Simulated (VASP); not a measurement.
# B8N7 (a cell with a defect) in VASP: a series of runs, part 2 of 2

VASP 6.6.1. Earlier steps stand in the parts before.

### 3 Single point, PBE

The input, INCAR:

```
SYSTEM = B8N7
PREC = Accurate
ENCUT = 520
EDIFF = 1E-6
ISMEAR = 0
SIGMA = 0.05
LREAL = Auto
LASPH = .True.
NELM = 60
ALGO = Normal
ISIF = 2
LWAVE = .False.
LCHARG = .False.
GGA = PE
NELECT = 56.0
NBANDS = 42
```

The input, KPOINTS:

```
Automatic mesh
0
Gamma
  6 6 6
  0 0 0
```

The input, POSCAR:

```
B8N7
1.0
   -1.2770455854     -2.2119078376     -4.2240394007
   -1.2770455854     -2.2119078376      4.2240394007
   -2.5540911709      4.4238156750      0.0000000000
B N
8 7
Direct
    0.6667526990      0.6665806343      0.8333333333
    0.6667526990      0.6665806343      0.3333333333
    0.1667526990      0.1665806343      0.8333333333
    0.1667526990      0.1665806343      0.3333333333
    0.0834193657      0.5832473010      0.1666666667
    0.0834193657      0.5832473010      0.6666666667
    0.5834193657      0.0832473010      0.1666666667
    0.5834193657      0.0832473010      0.6666666667
    0.8936392446      0.5188113092      0.3531126384
    0.3540806343      0.9792526990      0.8333333333
    0.3540806343      0.9792526990      0.3333333333
    0.2707473010      0.3959193657      0.1666666667
    0.2707473010      0.3959193657      0.6666666667
    0.7707473010      0.8959193657      0.1666666667
    0.7707473010      0.8959193657      0.6666666667
```

Potentials or basis: VASP PAW PBE potentials, release 64 (B, N).

Launch:

```bash
$ cat potpaw_PBE.64/B/POTCAR potpaw_PBE.64/N/POTCAR > POTCAR
$ mpirun -np 1 vasp_std > vasp.out
```

OUTCAR:

```text
SYSTEM = B8N7
   PREC = Accurate
   ENCUT = 520
   EDIFF = 1E-6
   ISMEAR = 0
   LREAL = Auto
   LASPH = .True.
   NELM = 60
   ISIF = 2
   GGA = PE
   NELECT = 56.0

 ion  position               nearest neighbor table
   1  0.667  0.667  0.833-  15 1.57  13 1.57  14 1.57
   2  0.667  0.667  0.333-  14 1.57  12 1.57  15 1.57   9 1.59
   3  0.167  0.167  0.833-  13 1.57  15 1.57  12 1.57  10 1.58
   4  0.167  0.167  0.333-  12 1.57  14 1.57  13 1.57  11 1.58
   5  0.083  0.583  0.167-   9 1.49  11 1.57  12 1.58
   6  0.083  0.583  0.667-   9 1.49  10 1.57  13 1.58
   7  0.583  0.083  0.167-  11 1.57  10 1.57  14 1.58   9 1.73
   8  0.583  0.083  0.667-  10 1.57  11 1.57  15 1.58
   9  0.894  0.519  0.353-   5 1.49   6 1.49   2 1.59   7 1.73
  10  0.354  0.979  0.833-   8 1.57   6 1.57   7 1.57   3 1.58
  11  0.354  0.979  0.333-   7 1.57   5 1.57   8 1.57   4 1.58
  12  0.271  0.396  0.167-   4 1.57   2 1.57   3 1.57   5 1.58
  13  0.271  0.396  0.667-   3 1.57   1 1.57   4 1.57   6 1.58
  14  0.771  0.896  0.167-   2 1.57   4 1.57   1 1.57   7 1.58
  15  0.771  0.896  0.667-   1 1.57   3 1.57   2 1.57   8 1.58

  LATTYP: Found a face centered orthorhombic cell.
 ALAT       =     5.1081823418
 B/A-ratio  =     1.6538326622
 C/A-ratio  =     1.7320508075

  Lattice vectors:

 A1 = (  -3.8311367563,   2.2119078374,   4.2240394007)
 A2 = (  -5.1081823417,  -0.0000000002,   0.0000000000)
 A3 = (  -1.2770455854,  -2.2119078376,   4.2240394007)

Analysis of symmetry for initial positions (statically):
=====================================================================
 Subroutine PRICEL returns:
 Original cell was already a primitive cell.

 Routine SETGRP: Setting up the symmetry group for a
 face centered orthorhombic supercell.

 Subroutine GETGRP returns: Found  1 space group operations
[... 177 lines left out ...]
  volume of cell :       95.45
 maximum number of plane-waves:      2616
 NGX is ok and might be reduce to    40

 number of electron      56.0000003 magnetization

 Free energy of the ion-electron system (eV)
  ---------------------------------------------------
  ext. energy  EPLUGINS =         0.00000000
  ---------------------------------------------------
  free energy    TOTEN  =      -144.11339899 eV

  energy without entropy =     -144.10759358  energy(sigma->0) =     -144.11049629

 E-fermi :   5.3872     XC(G=0): -12.1598

 val. band max:        5.3870944813   @ k =  -0.3333   0.1667  -0.1667
 cond. band min:       5.3907192054   @ k =   0.5000   0.5000   0.3333
 fundamental gap:      0.0036247241
 Fermi energy:         5.3872251151

 k-point     1 :       0.0000    0.0000    0.0000
  band No.  band energies     occupation
      1     -13.0080      2.00000
      2      -9.4272      2.00000
      3      -9.1394      2.00000
      4      -8.7722      2.00000
      5      -8.6731      2.00000
      6      -8.5872      2.00000
[... 1021 lines left out ...]
     39      15.8225      0.00000
     40      16.5408      0.00000

 [... further k-points ...]

 [bands above 40 left out]

------------------------ aborting loop because EDIFF is reached ----------------------------------------

  FORCE on cell =-STRESS in cart. coord.  units (eV):
  Direction    XX          YY          ZZ          XY          YZ          ZX
  --------------------------------------------------------------------------------------
  -------------------------------------------------------------------------------------
  Total      -36.2171988    -34.7328911    -37.0377119     -1.7004934      0.1808605      0.4195886
  in kB     -607.9026894   -582.9887065   -621.6749335    -28.5426409      3.0357291      7.0427593
  external PRESSURE =    -604.1887765 kB  Pullay stress =       0.0000000 kB

 VOLUME and BASIS-vectors are now :
 -----------------------------------------------------------------------------
  energy-cutoff  :      520.00
  volume of cell :       95.45
      direct lattice vectors                 reciprocal lattice vectors
    -1.277045585 -2.211907838 -4.224039401    -0.195764351 -0.113024601 -0.118370108
    -1.277045585 -2.211907838  4.224039401    -0.195764351 -0.113024601  0.118370108
    -2.554091171  4.423815675  0.000000000    -0.195764351  0.113024601  0.000000000

 POSITION                                       TOTAL-FORCE (eV/Angst)
 -----------------------------------------------------------------------------------
     -3.83114      0.73730     -0.00073        -0.036332      0.083734      3.848975
     -2.55409     -1.47461     -0.00073        -0.498067     -0.290368     -0.427965
     -2.55409      2.94921     -0.00073         0.199818     -0.041125     -0.671274
     -1.27705      0.73730     -0.00073         0.173273      0.209795     -0.505768
     -1.27705     -0.73730      2.11129        -3.101086      0.966522     -2.214274
     -2.55409      1.47461      2.11129        -0.996691     -3.301427     -1.927247
     -1.27705     -0.73730     -2.11275         0.345860     -0.041500     -0.497376
     -2.55409      1.47461     -2.11275         3.030005      2.046903     -1.388127
     -2.70565     -1.56211     -1.58329         3.692358      2.244572      1.503931
     -3.83114      0.73730      2.64075        -1.459307      0.043761      0.928138
     -2.55409     -1.47461      2.64075        -0.919125     -1.419488      0.944477
     -1.27705     -0.73730      0.52873         0.610129     -0.570248      1.083944
     -2.55409      1.47461      0.52873        -0.618627      0.491526     -0.163521
     -2.55409     -2.94921      0.52873         0.385215     -0.723105     -0.373990
     -3.83114     -0.73730      0.52873        -0.807424      0.300448     -0.139923
 -----------------------------------------------------------------------------------
    total drift:                               -0.001306      0.000509      0.003674

  FREE ENERGIE OF THE ION-ELECTRON SYSTEM (eV)
  ---------------------------------------------------
  free  energy   TOTEN  =      -144.1133989940 eV

  energy  without entropy=     -144.1075935843  energy(sigma->0) =     -144.11049629
```

OSZICAR:

```text
N       E                     dE             d eps       ncg     rms          rms(c)
DAV:   1     0.176588789824E+03    0.17659E+03   -0.29239E+04  9408   0.129E+03
DAV:   2    -0.135553594662E+03   -0.31214E+03   -0.29880E+03 11516   0.289E+02
DAV:   3    -0.150526688875E+03   -0.14973E+02   -0.14881E+02 12200   0.632E+01
DAV:   4    -0.150667688796E+03   -0.14100E+00   -0.14081E+00 12104   0.631E+00
DAV:   5    -0.150669437286E+03   -0.17485E-02   -0.17478E-02 12264   0.675E-01    0.182E+01
DAV:   6    -0.144350141004E+03    0.63193E+01   -0.34108E+01 11680   0.193E+01    0.793E+00
DAV:   7    -0.144186173103E+03    0.16397E+00   -0.12377E+00 11560   0.554E+00    0.518E+00
DAV:   8    -0.144112223200E+03    0.73950E-01   -0.28594E-01 11512   0.249E+00    0.883E-01
DAV:   9    -0.144113783290E+03   -0.15601E-02   -0.17083E-02 12320   0.639E-01    0.279E-01
DAV:  10    -0.144113323369E+03    0.45992E-03   -0.48040E-03 12080   0.345E-01    0.112E-01
DAV:  11    -0.144113349766E+03   -0.26397E-04   -0.74524E-04 11928   0.135E-01    0.544E-02
DAV:  12    -0.144113384984E+03   -0.35218E-04   -0.13859E-04 11624   0.599E-02    0.225E-02
DAV:  13    -0.144113395747E+03   -0.10763E-04   -0.31224E-05 11704   0.298E-02    0.105E-02
DAV:  14    -0.144113398168E+03   -0.24205E-05   -0.42480E-06 11248   0.111E-02    0.465E-03
DAV:  15    -0.144113398994E+03   -0.82628E-06   -0.82825E-07  7328   0.492E-03
   1 F= -.14411340E+03 E0= -.14411050E+03  d E =-.580541E-02
```

stdout:

```text
POSCAR found type information on POSCAR B N
 POSCAR found :  2 types and      15 ions
 scaLAPACK will be used
 LDA part: xc-table for (Slater+PW92), standard interpolation
 POSCAR, INCAR and KPOINTS ok, starting setup
 FFT: planning ... GRIDC
 FFT: planning ... GRID_SOFT
 FFT: planning ... GRID
 WAVECAR not read
 entering main loop
 the old and the new charge density differ
 old charge density:    59.00000 new   56.00000
    0.182E+01
```

It took 31 min on 1 thread of Intel Xeon 8259CL, shared host; peak memory 0.39 GiB.

Results:

| Item | Value |
| --- | --- |
| Free energy | -144.1134 eV |
| Largest force | 4.575 eV/Å |

Forces on the atoms (eV/Å):
```
B   -0.036  0.084  3.849
B   -0.498 -0.290 -0.428
B    0.200 -0.041 -0.671
B    0.173  0.210 -0.506
B   -3.101  0.967 -2.214
B   -0.997 -3.301 -1.927
B    0.346 -0.042 -0.497
B    3.030  2.047 -1.388
N    3.692  2.245  1.504
N   -1.459  0.044  0.928
N   -0.919 -1.419  0.944
N    0.610 -0.570  1.084
N   -0.619  0.492 -0.164
N    0.385 -0.723 -0.374
N   -0.807  0.300 -0.140
```

Levels at points of the mesh, in eV from the Fermi level:
| k point | band 25 | band 26 | band 27 | band 28 | band 29 | band 30 | band 31 | band 32 |
| --- | --- | --- | --- | --- | --- | --- | --- | --- |
| (0.00, 0.00, 0.00) | -1.19 | -0.50 | 0.15 | 0.54 | 0.74 | 5.90 | 6.41 | 6.97 |
| (0.50, 0.00, 0.00) | -1.16 | -1.00 | -0.67 | -0.24 | 0.33 | 3.59 | 5.23 | 5.60 |
| (0.00, 0.50, 0.50) | -1.19 | -1.02 | -0.75 | -0.23 | 0.23 | 3.60 | 5.25 | 5.90 |
| (0.00, 0.50, 0.00) | -1.39 | -1.11 | -0.64 | -0.23 | 0.28 | 3.70 | 5.26 | 5.62 |
| (0.50, 0.00, 0.50) | -1.25 | -1.06 | -0.70 | -0.05 | 0.11 | 3.67 | 5.18 | 5.94 |
| (0.50, 0.50, 0.00) | -0.81 | -0.40 | -0.05 | 0.24 | 0.26 | 3.66 | 6.27 | 6.74 |
| (0.00, 0.00, 0.50) | -0.98 | -0.89 | -0.30 | -0.08 | 0.42 | 3.75 | 5.83 | 6.28 |
| (0.50, 0.50, 0.50) | -2.14 | -1.22 | -1.11 | -0.94 | 0.42 | 3.69 | 4.16 | 5.59 |

Caveat: the cell carries a net charge on a neutralising background, which shifts energy and pressure; the cell differs from its parent crystal (atoms taken out, atom 9 moved 0.000 of the way to it and -0.175 Å across, host rigid); the cell is charged against a uniform background, so pressure and absolute levels hang on convention.
